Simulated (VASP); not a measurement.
# Ta (Fm-3m) in VASP: further runs

Runs on Ta. Level: PBE. Tasks: single point.

Everything below comes from runs of VASP 6.6.1. Logs are shortened: lines on timing, memory, paths and dates and some standing lists are left out, and cuts for length are marked.

## (1) The cell of the first run

It takes space group Fm-3m (No. 225, cubic). Conventional cell: a = 4.223 Å, b = 4.223 Å, c = 4.223 Å, α = 90.00°, β = 90.00°, γ = 90.00°. Ta (site symmetry m-3m) has 12 Ta at 2.99 Å within 3.9 Å.

## (2) Single point, PBE

INCAR

```
  PREC = Accurate
  ENCUT = 500
  EDIFF = 1E-6
  ISMEAR = -1
  SIGMA = 0.05
  LREAL = F
  LASPH = T
  NELM = 120
  ALGO = Normal
  ISIF = 2
  LWAVE = F
  LCHARG = F
  GGA = PE
  NBANDS = 12
  GGA_COMPAT = F
```

KPOINTS

```
regular mesh
0
Gamma
  14 14 14
```

POSCAR

```
Ta
1.0
    0.0000000000      2.1113233631      2.1113233631
    2.1113233631      0.0000000000      2.1113233631
    2.1113233631      2.1113233631      0.0000000000
Ta
1
Direct
    0.0000000000      0.0000000000      0.0000000000
```

Potentials or basis: VASP PAW PBE potentials, release 64 (Ta_pv).

On the command line:

```
cat potpaw_PBE.64/Ta_pv/POTCAR > POTCAR
mpirun -np 1 vasp_std > vasp.out
```

OUTCAR:

```text
PREC = Accurate
   ENCUT = 500
   EDIFF = 1E-6
   ISMEAR = -1
   LREAL = F
   LASPH = T
   NELM = 120
   ISIF = 2
   GGA = PE

 ion  position               nearest neighbor table
   1  0.000  0.000  0.000-

  LATTYP: Found a face centered cubic cell.
 ALAT       =     4.2226467262

  Lattice vectors:

 A1 = (   0.0000000000,   2.1113233631,   2.1113233631)
 A2 = (   2.1113233631,   0.0000000000,   2.1113233631)
 A3 = (   2.1113233631,   2.1113233631,   0.0000000000)

Analysis of symmetry for initial positions (statically):
=====================================================================
 Subroutine PRICEL returns:
 Original cell was already a primitive cell.

 Routine SETGRP: Setting up the symmetry group for a
 face centered cubic supercell.

 Subroutine GETGRP returns: Found 48 space group operations
 (whereof 48 operations were pure point group operations)
 out of a pool of 48 trial point group operations.

The static configuration has the point symmetry O_h .

Analysis of symmetry for dynamics (positions and initial velocities):
=====================================================================
 Subroutine PRICEL returns:
 Original cell was already a primitive cell.

 Routine SETGRP: Setting up the symmetry group for a
 face centered cubic supercell.

 Subroutine GETGRP returns: Found 48 space group operations
 (whereof 48 operations were pure point group operations)
 out of a pool of 48 trial point group operations.

The dynamic configuration has the point symmetry O_h .

 Subroutine INISYM returns: Found 48 space group operations
 (whereof 48 operations are pure point group operations),
 and found     1 'primitive' translations

----------------------------------------------------------------------------------------

                                     Primitive cell

  volume of cell :      18.8232

  direct lattice vectors                    reciprocal lattice vectors
     0.000000000  2.111323363  2.111323363    -0.236818295  0.236818295  0.236818295
     2.111323363  0.000000000  2.111323363     0.236818295 -0.236818295  0.236818295
     2.111323363  2.111323363  0.000000000     0.236818295  0.236818295 -0.236818295

  length of vectors
     2.985862135  2.985862135  2.985862135     0.410181320  0.410181320  0.410181320

  position of ions in fractional coordinates (direct lattice)
     0.000000000  0.000000000  0.000000000

  ion indices of the primitive-cell ions
   primitive index   ion index
                 1           1

----------------------------------------------------------------------------------------

 KPOINTS: regular mesh

Automatic generation of k-mesh.
 Grid dimensions read from file:
 generate k-points for:   14   14   14

 Generating k-lattice:

  Cartesian coordinates                     Fractional coordinates (reciprocal lattice)
    -0.016915593  0.016915593  0.016915593     0.071428571  0.000000000  0.000000000
     0.016915593 -0.016915593  0.016915593     0.000000000  0.071428571  0.000000000
     0.016915593  0.016915593 -0.016915593     0.000000000  0.000000000  0.071428571

  Length of vectors
     0.029298666  0.029298666  0.029298666

  Shift w.r.t. Gamma in fractional coordinates (k-lattice)
     0.000000000  0.000000000  0.000000000

 Subroutine IBZKPT returns following result:
 ===========================================

 Found    104 irreducible k-points:

 Following reciprocal coordinates:
            Coordinates               Weight
  0.000000  0.000000  0.000000      1.000000
  0.071429  0.000000  0.000000      8.000000
  0.142857  0.000000  0.000000      8.000000
  0.214286  0.000000  0.000000      8.000000
  0.285714  0.000000  0.000000      8.000000
  0.357143  0.000000  0.000000      8.000000
[... 16 lines left out ...]
  0.214286  0.142857  0.000000     24.000000
  0.285714  0.142857  0.000000     24.000000
 [... further k-points ...]
   k-points           NKPTS =    104   k-points in BZ     NKDIM =    104   number of bands    NBANDS=     12
   number of dos      NEDOS =    301   number of ions     NIONS =      1
   total plane-waves  NPLWV =  13824
   dimension x,y,z NGX =    24 NGY =   24 NGZ =   24
   dimension x,y,z NGXF=    48 NGYF=   48 NGZF=   48
   ions per type =               1
   NGX,Y,Z   is equivalent  to a cutoff of  13.36, 13.36, 13.36 a.u.
   NGXF,Y,Z  is equivalent  to a cutoff of  26.73, 26.73, 26.73 a.u.
 SYSTEM =  unknown system
   PREC   = accura    normal or accurate (medium, high low for compatibility)
   ISTART =      0    job   : 0-new  1-cont  2-samecut
   ICHARG =      2    charge: 1-file 2-atom 10-const
   ISPIN  =      1    spin polarized calculation?
   LNONCOLLINEAR =      F non collinear calculations
   LSORBIT =      F    spin-orbit coupling
   LASPH  =      T    aspherical Exc in radial PAW
   ENCUT  =  500.0 eV  36.75 Ry    6.06 a.u.   5.44  5.44  5.44*2*pi/ulx,y,z
   NELM   =    120;   NELMIN=  2; NELMDL= -5     # of ELM steps
   EDIFF  = 0.1E-05   stopping-criterion for ELM
   LREAL  =      F    real-space projection
   EDIFFG = 0.1E-04   stopping-criterion for IOM
   NSW    =      0    number of steps for IOM
   IBRION =     -1    ionic relax: 0-MD 1-quasi-New 2-CG
   NFREE  =      0    steps in history (QN), initial steepest desc. (CG)
   ISIF   =      2    stress and relaxation
   ISYM   =      2    0-nonsym 1-usesym 2-fastsym
   POTIM  = 0.5000    time-step for ionic-motion
   TEBEG  =    0.0;   TEEND  =   0.0 temperature during run
   PSTRESS=    0.0 pullay stress
   NELECT =      11.0000    total number of electrons
   NUPDOWN=      -1.0000    fix difference up-down
   EMIN   =  10.00;   EMAX   =-10.00  energy-range for DOS
   EFERMI =   0.00;   METHOD = LEGACY
   ISMEAR =    -1;   SIGMA  =   0.05  broadening in eV -4-tet -1-fermi 0-gaus
   EFERMI_NEDOS =   21; number of points for ismear=-14 and -15
   IALGO  =     38    algorithm
   IMIX   =      4    mixing-type and parameters
     AMIX     =   0.40;   BMIX     =  1.00
     AMIX_MAG =   1.60;   BMIX_MAG =  1.00
  volume/ion in A,a.u.               =      18.82       127.03
  Fermi-wavevector in a.u.,A,eV,Ry     =   1.368698  2.586464 25.488260  1.873334
  Thomas-Fermi vector in A             =   2.494639
   LORBIT       =      0    0 simple, 1 ext, 2 COOP (PROOUT), +10 PAW based schemes
   GGA     = PE    functional components
   LHFCALC =     F    Hartree Fock is set to
   AEXX    =    0.0000 exact exchange contribution
   IVDW    =     0    specifies the selected vdW correction
   LEPSILON=     F    determine dielectric tensor
   LRPA    =     F    only Hartree local field effects (RPA)
 non-spin polarized calculation
  energy-cutoff  :      500.00
  volume of cell :       18.82
 maximum number of plane-waves:       531
 NGX is ok and might be reduce to    24
   NGX = 11   NGY = 11   NGZ = 11

 number of electron      11.0000001 magnetization

 Free energy of the ion-electron system (eV)
  ---------------------------------------------------
  ext. energy  EPLUGINS =         0.00000000
  ---------------------------------------------------
  free energy    TOTEN  =       -11.57761348 eV

  energy without entropy =      -11.56782156  energy(sigma->0) =      -11.57271752

 E-fermi :   5.5116     XC(G=0): -12.3975

 val. band max:        5.4984740156   @ k =  -0.0714   0.0714   0.0000
 cond. band min:       5.5319065328   @ k =   0.5000   0.2857   0.0000
 fundamental gap:      0.0334325172
 Fermi energy:         5.5115619020

 k-point     1 :       0.0000    0.0000    0.0000
  band No.  band energies     occupation
      1     -28.1327      2.00000
      2     -28.1327      2.00000
      3     -28.1327      2.00000
      4      -2.6137      2.00000
      5       5.9519      0.00030
      6       5.9519      0.00030
      7       5.9519      0.00030
      8       8.9394      0.00000
      9       8.9394      0.00000
     10      17.9588      0.00000
     11      19.6306      0.00000
     12      22.8043      0.00000

 k-point     2 :       0.0714    0.0000    0.0000
  band No.  band energies     occupation
      1     -28.1860      2.00000
      2     -28.1394      2.00000
      3     -28.1394      2.00000
      4      -2.4099      2.00000
      5       5.7763      0.00998
      6       6.0483      0.00004
      7       6.0483      0.00004
      8       8.8458      0.00000
      9       8.8458      0.00000
     10      18.3846      0.00000
     11      19.6306      0.00000
     12      21.8197      0.00000

 k-point     3 :       0.1429    0.0000    0.0000
  band No.  band energies     occupation
      1     -28.3334      2.00000
      2     -28.1583      2.00000
      3     -28.1583      2.00000
      4      -1.8320      2.00000
      5       5.3587      1.91015
      6       6.2699      0.00000
      7       6.2699      0.00000
      8       8.6819      0.00000
      9       8.6819      0.00000
     10      19.3212      0.00000
     11      19.6296      0.00000
     12      20.4914      0.00000

 k-point     4 :       0.2143    0.0000    0.0000
  band No.  band energies     occupation
      1     -28.5409      2.00000
      2     -28.1854      2.00000
      3     -28.1854      2.00000
      4      -0.9895      2.00000
      5       4.9397      1.99998
      6       6.3954      0.00000
      7       6.3954      0.00000
      8       8.7660      0.00000
      9       8.7660      0.00000
     10      18.5798      0.00000
     11      19.6324      0.00000
     12      21.2618      0.00000

 k-point     5 :       0.2857    0.0000    0.0000
  band No.  band energies     occupation
      1     -28.7642      2.00000
      2     -28.2154      2.00000
      3     -28.2154      2.00000
      4      -0.0973      2.00000
      5       4.7889      2.00000
      6       6.2575      0.00000
      7       6.2575      0.00000
      8       9.3225      0.00000
      9       9.3225      0.00000
     10      17.4474      0.00000
     11      19.6304      0.00000
     12      21.4468      0.00000

 k-point     6 :       0.3571    0.0000    0.0000
  band No.  band energies     occupation
      1     -28.9595      2.00000
      2     -28.2421      2.00000
      3     -28.2421      2.00000
      4       0.5494      2.00000
      5       5.1258      1.99911
      6       6.0035      0.00011
      7       6.0035      0.00011
      8      10.1628      0.00000
      9      10.1628      0.00000
     10      16.5318      0.00000
     11      19.5849      0.00000
     12      19.7643      0.00000

 k-point     7 :       0.4286    0.0000    0.0000
  band No.  band energies     occupation
      1     -29.0915      2.00000
      2     -28.2605      2.00000
      3     -28.2605      2.00000
      4       0.8335      2.00000
      5       5.8018      0.00601
      6       5.8018      0.00601
      7       5.8022      0.00597
      8      10.9366      0.00000
      9      10.9366      0.00000
     10      15.8172      0.00000
     11      18.0966      0.00000
     12      19.6372      0.00000

 k-point     8 :       0.5000    0.0000    0.0000
  band No.  band energies     occupation
      1     -29.1380      2.00000
      2     -28.2671      2.00000
      3     -28.2671      2.00000
      4       0.8980      2.00000
      5       5.7278      0.02612
      6       5.7278      0.02612
      7       6.1719      0.00000
      8      11.2620      0.00000
      9      11.2620      0.00000
     10      15.4735      0.00000
     11      17.5206      0.00000
     12      19.6360      0.00000
[... 166 lines left out ...]
 k-point    20 :      -0.1429    0.0714    0.0000
  band No.  band energies     occupation
      1     -28.4164      2.00000
      2     -28.2075      2.00000
      3     -28.1576      2.00000
      4      -1.4051      2.00000
      5       5.0709      1.99970
      6       6.3622      0.00000
      7       6.4656      0.00000
      8       8.1691      0.00000
      9       9.0886      0.00000
     10      19.6012      0.00000
     11      19.6895      0.00000
     12      20.5598      0.00000

 k-point    21 :      -0.0714    0.0714    0.0000
  band No.  band energies     occupation
      1     -28.2593      2.00000
      2     -28.1700      2.00000
      3     -28.1418      2.00000
      4      -2.0802      2.00000
      5       5.4985      1.13014
      6       6.1923      0.00000
      7       6.2173      0.00000
      8       8.4945      0.00000
      9       8.9501      0.00000
     10      19.0425      0.00000
     11      19.6298      0.00000
     12      21.0970      0.00000

 k-point    22 :       0.1429    0.1429    0.0000
  band No.  band energies     occupation
      1     -28.3280      2.00000
      2     -28.2023      2.00000
      3     -28.2023      2.00000
      4      -1.5690      2.00000
      5       4.9554      1.99997
      6       6.5991      0.00000
      7       6.5991      0.00000
      8       7.6685      0.00000
      9       9.3092      0.00000
     10      19.6297      0.00000
     11      20.0854      0.00000
     12      21.5510      0.00000

 k-point    23 :       0.2143    0.1429    0.0000
  band No.  band energies     occupation
      1     -28.4628      2.00000
      2     -28.2368      2.00000
      3     -28.2287      2.00000
      4      -0.9274      2.00000
      5       4.5404      2.00000
      6       6.6401      0.00000
      7       6.9037      0.00000
      8       7.5191      0.00000
      9       9.5062      0.00000
     10      19.6281      0.00000
     11      20.6669      0.00000
     12      21.3546      0.00000

 k-point    24 :       0.2857    0.1429    0.0000
  band No.  band energies     occupation
      1     -28.6458      2.00000
      2     -28.2706      2.00000
      3     -28.2605      2.00000
      4      -0.0762      2.00000
      5       4.2239      2.00000
      6       6.0847      0.00002
      7       7.0124      0.00000
      8       8.2638      0.00000
      9       9.9196      0.00000
     10      19.4213      0.00000
     11      19.6492      0.00000
     12      22.3901      0.00000

 [... further k-points ...]
[... 5 lines left out ...]
  --------------------------------------------------------------------------------------
  -------------------------------------------------------------------------------------
  Total        0.0023811      0.0023811      0.0023811     -0.0000000     -0.0000000      0.0000000
  in kB        0.2026688      0.2026688      0.2026688     -0.0000000     -0.0000000      0.0000000
  external PRESSURE =       0.2026688 kB  Pullay stress =       0.0000000 kB

 VOLUME and BASIS-vectors are now :
 -----------------------------------------------------------------------------
  energy-cutoff  :      500.00
  volume of cell :       18.82
      direct lattice vectors                 reciprocal lattice vectors
     0.000000000  2.111323363  2.111323363    -0.236818295  0.236818295  0.236818295
     2.111323363  0.000000000  2.111323363     0.236818295 -0.236818295  0.236818295
     2.111323363  2.111323363  0.000000000     0.236818295  0.236818295 -0.236818295

 POSITION                                       TOTAL-FORCE (eV/Angst)
 -----------------------------------------------------------------------------------
      0.00000      0.00000      0.00000         0.000000      0.000000      0.000000
 -----------------------------------------------------------------------------------
    total drift:                               -0.000000      0.000000      0.000000

  FREE ENERGIE OF THE ION-ELECTRON SYSTEM (eV)
  ---------------------------------------------------
  free  energy   TOTEN  =       -11.5776134790 eV

  energy  without entropy=      -11.5678215566  energy(sigma->0) =      -11.57271752
```

Run time: 25 s. Hardware: 1 thread of Intel Xeon 8259CL, shared host; peak memory 0.16 GiB.

Results:

| Quantity | Value |
| --- | --- |
| Free energy | -11.5776 eV |
| Pressure | 0.0 GPa |

Caveat: spin-orbit coupling is left out, which moves the levels of the heavy elements.

(Part 1 of 2 ends here.)
